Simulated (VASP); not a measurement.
Here is a VASP 6.6.1 calculation.

Contents of INCAR:

```
SYSTEM = TiC
ALGO = Normal
EDIFF = 1E-7
ENCUT = 520
GGA = PE
ISIF = 2
ISMEAR = 0
LASPH = .True.
LCHARG = .True.
LELF = .True.
LREAL = .False.
LVHAR = .True.
LWAVE = .False.
NBANDS = 42
NELM = 80
PREC = Accurate
SIGMA = 0.1
```

File KPOINTS:

```
k-points
0
Gamma
  8 8 8
  0 0 0
```

POSCAR

```
TiC
1.0
    4.3327798707      0.0000000000      0.0000000000
    0.0000000000     -4.3327798707      0.0000000000
    0.0000000000      0.0000000000     -4.3327798707
Ti C
4 4
Direct
    0.0000000000      0.0000000000      0.0000000000
    0.5000000000      0.5000000000      0.0000000000
    0.5000000000      0.0000000000      0.5000000000
    0.0000000000      0.5000000000      0.5000000000
    0.5000000000      0.0000000000      0.0000000000
    0.0000000000      0.5000000000      0.0000000000
    0.0000000000      0.0000000000      0.5000000000
    0.5000000000      0.5000000000      0.5000000000
```

Potentials or basis: VASP PAW PBE potentials, release 64 (Ti_sv, C).

Launch:

```sh
$ cat potpaw_PBE.64/Ti_sv/POTCAR potpaw_PBE.64/C/POTCAR > POTCAR
$ mpirun -np 1 vasp_std > vasp.out
```

Task: Estimate the pressure.

Result: 0.2 GPa.

Task: What does it give for the band gap on the k mesh?

Result: Zero (bands 32 and 33 overlap by 0.79 eV).

Time and hardware: the PBE single point behind this (8 atoms in its input) took 49 s of wall time on one MPI rank of Intel Xeon 6975P-C (Granite Rapids). The host was shared with other jobs.
